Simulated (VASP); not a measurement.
Wanted: the native input for a VASP 6.6.1 run.

* Task: single point
* Functional: PBEsol
* Potentials or basis: VASP PAW PBE potentials, release 64 (Sr_sv, Hf_pv, Br)
* Cutoff: 520 eV
* k mesh: 4 × 4 × 4
* Occupations: fermi-dirac, width 0.03 eV
* Spin: no spin polarisation
* Dipole correction: no
* Further INCAR settings: ALGO = Normal; EDIFF = 1e-07; NBANDS = 41

The structure of SrHfBr6 lies in POSCAR:

```
SrHfBr6
1.0
    6.8875945502      0.0590422683     -0.0499186454
    3.3897148612      5.9942612685      0.1090745956
    0.0157773572      3.8321789746      6.4350879679
Sr Hf Br
1 1 6
Direct
    0.5000000000      0.0000000000      0.5000000000
    0.0000000000      0.0000000000      0.0000000000
    0.0491733082      0.1678538780      0.2333706072
    0.9508266918      0.8321461220      0.7666293928
    0.2172036971      0.1841575521      0.7667489152
    0.7827963029      0.8158424479      0.2332510848
    0.4008884023      0.5498126990      0.2331480433
    0.5991115977      0.4501873010      0.7668519567
```

The input as run:

INCAR

```
SYSTEM = SrHfBr6
PREC = Accurate
ENCUT = 520
EDIFF = 1E-7
ISMEAR = -1
SIGMA = 0.03
LREAL = .False.
LASPH = .True.
NELM = 80
ALGO = Normal
ISIF = 2
LWAVE = .False.
LCHARG = .True.
GGA = PS
LELF = .True.
LVHAR = .True.
NBANDS = 41
```

KPOINTS

```
regular mesh
0
Gamma
  4 4 4
  0 0 0
```

Potentials or basis: VASP PAW PBE potentials, release 64 (Sr_sv, Hf_pv, Br).

Launch:

```console
$ cat potpaw_PBE.64/Sr_sv/POTCAR potpaw_PBE.64/Hf_pv/POTCAR potpaw_PBE.64/Br/POTCAR > POTCAR
$ mpirun -np 1 vasp_std > vasp.out
```

Results of the run:

```json
{
  "Pressure": "-0.1 GPa",
  "Largest force": "0.057 eV/Å",
  "Band gap on the k mesh": "3.13 eV (least direct gap 3.19 eV)"
}
```

Caveat: the PAW data sets were made with another functional, which shifts forces and pressure a little; spin-orbit coupling is left out, which moves the levels of the heavy elements.

Wall time 9 min on 1 thread of Intel Xeon 8481C (shared host), peak memory 0.62 GiB.
